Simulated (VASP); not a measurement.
HfTe2, 3 atoms in the cell. The cell holds a slab with vacuum, 3 atoms: a = 4.009 Å, b = 4.009 Å, c = 32.000 Å, α = 90.00°, β = 90.00°, γ = 120.00°. 

```yaml
Program: VASP 6.6.1
Task: single point
Functional: PBE
Dispersion: D3(BJ)
Potentials_or_basis: VASP PAW PBE potentials, release 64 (Hf_pv, Te)
Cutoff: 400 eV
k_mesh: 12 × 12 × 1
Occupations: gaussian, width 0.1 eV
Spin: no spin polarisation
Dipole_correction: yes
Further_INCAR_settings: ALGO = Normal; EDIFF = 1e-06; NBANDS = 18; NELMDL = -8
```

Potentials or basis: VASP PAW PBE potentials, release 64 (Hf_pv, Te).

Run with:

```console
$ cat potpaw_PBE.64/Hf_pv/POTCAR potpaw_PBE.64/Te/POTCAR > POTCAR
$ mpirun -np 1 vasp_std > vasp.out
```

Hardware: 1 thread of Intel Xeon 8481C (shared host).

Problem. How long does it take, and how much memory?

Solution. Run time: 3.4 min on 1 thread of Intel Xeon 8481C (shared host), peak memory 0.47 GiB. Counts: scf iterations 25, k points 19.
